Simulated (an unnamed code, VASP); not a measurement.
**InSe in VASP and in the unnamed code**

```
CELL_PARAMETERS angstrom
4.04733 0.00000 0.00000
-2.02366 3.50509 0.00000
0.00000 0.00000 18.05206
ATOMIC_POSITIONS crystal
In 0.33333 0.66667 0.07739
In 0.33333 0.66667 0.92261
In 0.00000 0.00000 0.42261
In 0.00000 0.00000 0.57739
Se 0.33333 0.66667 0.35298
Se 0.33333 0.66667 0.64702
Se 0.66667 0.33333 0.14700
Se 0.66667 0.33333 0.85300
```

Alike in both runs: task single point; functional PBE; k mesh 8 × 8 × 2; occupations gaussian, width 0.013 eV; no spin polarisation.

|  | VASP | unnamed code |
| --- | --- | --- |
| version | VASP 6.6.1 | unnamed code |
| potentials or method | VASP PAW PBE potentials, release 64 (In_d, Se) | unnamed-code PAW |
| plane-wave cutoff (eV) | 500 | 420 |
| valence electrons in the cell | 76 | 116 |

VASP gave:

- gap on the k mesh at the Fermi level (eV): 0.72
- least direct gap on the mesh (eV): 0.72
- pressure (GPa): 1.5
- rms of the force components (eV/Å): 0.113

Which values does the unnamed code return?

gap on the k mesh at the Fermi level (eV): 0.73; least direct gap on the mesh (eV): 0.73; pressure (GPa): 1.4; rms of the force components (eV/Å): 0.105.

Atom by atom the forces differ by 0.009 eV/Å (rms over components). The functional is the same, so the differences come from potentials, cutoffs and numerics. VASP's potentials hold 76 valence electrons a cell and the unnamed code's 116, so a difference there can come from the potentials and not from the codes.

Run times:

|  | VASP | unnamed code |
| --- | --- | --- |
| wall time | not given | 10 s |
| run on | 1 core | 4 threads |
| processor | virtual AMD Turin | Arm Neoverse V2 |
| launch command | `mpirun -np 1 vasp_std > vasp.out` | `dft run input.yaml --threads 4 --pin off --max-ram 11264MiB --backend cpu --events-out ev --progress --plain --runs-dir out` |

Each run was timed once on a shared host, so it is rough. A run may also have computed things that aren't shown. The unnamed code was a development build. These times show the scale of the cost.
